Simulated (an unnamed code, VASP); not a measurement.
## Cu3Ni in VASP and in the unnamed code

Contents of INCAR:

```
PREC = Accurate ; ENCUT = 520
EDIFF = 1E-7 ; ISMEAR = -1
SIGMA = 0.05 ; LREAL = F
LASPH = T ; NELM = 150
ALGO = Normal ; ISIF = 2
LWAVE = F ; LCHARG = T
ISPIN = 2 ; MAGMOM = 0.6 0.6 0.6 1
LORBIT = 11 ; LMAXMIX = 4
GGA = PS ; LELF = T
LVHAR = T ; NBANDS = 34
```

File KPOINTS:

```
Automatic mesh
0
Gamma
  12 12 4
```

File POSCAR:

```
Cu3Ni
1.0
    1.3161551000     -2.0603607600      0.0000000000
    1.3161551000      2.0603607600      0.0000000000
    0.0000000000      0.0000000000      8.2458602500
Cu Ni
3 1
Direct
    0.4925440000      0.4972150000      0.2397020000
   -0.0119900000     -0.0227180000      0.5033430000
    0.5092100000      0.5055920000      0.7553810000
   -0.0121330000      0.0091100000      0.0042380000
```

File input.yaml:

```yaml
crystal:
  lattice:
    - [1.3161551, -2.06036076, 0.0]
    - [1.3161551, 2.06036076, 0.0]
    - [0.0, 0.0, 8.24586025]
  atoms:
    - { symbol: Cu, position: [0.492544, 0.497215, 0.239702], spin: 0.6 }
    - { symbol: Cu, position: [-0.01199, -0.022718, 0.503343], spin: 0.6 }
    - { symbol: Cu, position: [0.50921, 0.505592, 0.755381], spin: 0.6 }
    - { symbol: Ni, position: [-0.012133, 0.00911, 0.004238], spin: 1.0 }
kpoints:
  mp_grid: { grid: [12, 12, 4] }
scf:
  occupations: { method: fermi_dirac, width: 0.05 }
hamiltonian:
  xc: pbesol
  pseudopotentials: { kind: all_electron, lapw: { basis_error: 0.001 } }
magnetization:
  spin_polarized: true
output:
  forces: true
  stress: true
  eigenvalues: true
  populations: true
```

Change from the starting cell: atoms moved at random, drawn with an rms of 0.05 Å.

Alike in both runs: task single point; functional PBEsol; k mesh 12 × 12 × 4; occupations fermi-dirac, width 0.05 eV; collinear spin.

```csv
,VASP,unnamed code
version,VASP 6.6.1,unnamed code
potentials or method,"VASP PAW PBE potentials, release 64 (Cu, Ni), cutoff 520 eV","all-electron LAPW, scalar-relativistic"
```

```csv
,VASP,unnamed code,unnamed code less VASP
gap on the k mesh at the Fermi level (eV),none,none,-
pressure (GPa),-0.2,-0.7,-0.53
"traceless stress, the component that is largest in VASP (GPa)",-1.55,-1.56,-0.010
rms of the force components (eV/Å),0.318,0.322,+0.0035
net moment per atom (μB),0.00,0.00,0.000
```

VASP's potentials were made for PBE, not for PBEsol. Atom by atom the forces differ by 0.006 eV/Å (rms over components). A gap of «none» marks a metal or a gap that the smearing closes. The unnamed code ran all-electron here, and VASP with PAW potentials.

Time and hardware:

- unnamed code: 7.6 min of wall time on 4 threads of an Arm Neoverse V2, started by `dft run input.yaml --threads 4 --pin off --max-ram 12288MiB --backend cpu --events-out ev --progress --plain --runs-dir out`.

Each time is that of a single run on a shared host, so it is rough. A time includes anything else that the run computed. The unnamed code was a development build. These times show the scale of the cost.
